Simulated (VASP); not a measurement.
Input of a VASP 6.6.1 run:

Contents of INCAR:

```
SYSTEM = Mo
PREC = Accurate
ENCUT = 500
EDIFF = 1E-6
ISMEAR = 0
SIGMA = 0.15
LREAL = .FALSE.
LASPH = .TRUE.
NELM = 120
ALGO = Normal
ISIF = 2
LWAVE = .FALSE.
LCHARG = .FALSE.
GGA = PS
NBANDS = 13
GGA_COMPAT = .FALSE.
```

The input KPOINTS:

```
Automatic mesh
0
G
  18 18 18
  0 0 0
```

File POSCAR:

```
Mo
1.0
    2.6534450853      0.0000000000      0.0000000000
   -1.3267225426      2.2979508514      0.0000000000
    0.0000000000      0.0000000000      2.5551807000
Mo
1
Direct
    0.0000000000      0.0000000000      0.5000000000
```

Potentials or basis: VASP PAW PBE potentials, release 64 (Mo_sv).

Run with:

```bash
$ cat potpaw_PBE.64/Mo_sv/POTCAR > POTCAR
$ mpirun -np 1 vasp_std > vasp.out
```

Q: Estimate the band gap on the k mesh.

A: Zero (bands 7 and 8 overlap by 1.95 eV).

Q: What does it give for the pressure?

A: 12.1 GPa.

Stress tensor (GPa, compression positive):
```
18.90  0.00  0.00
 0.00 18.90  0.00
 0.00  0.00 -1.52
```

Caveat: the cell differs from its parent crystal (strain -0.030 along x and y, +0.000 along z); the stress differs along the axes, from -2 to 19 GPa; the PAW data sets were made with another functional, which shifts forces and pressure a little.

The PBEsol single point behind this took 49 s on one MPI rank of Intel Xeon 8481C. The host was shared, so the time is rough.
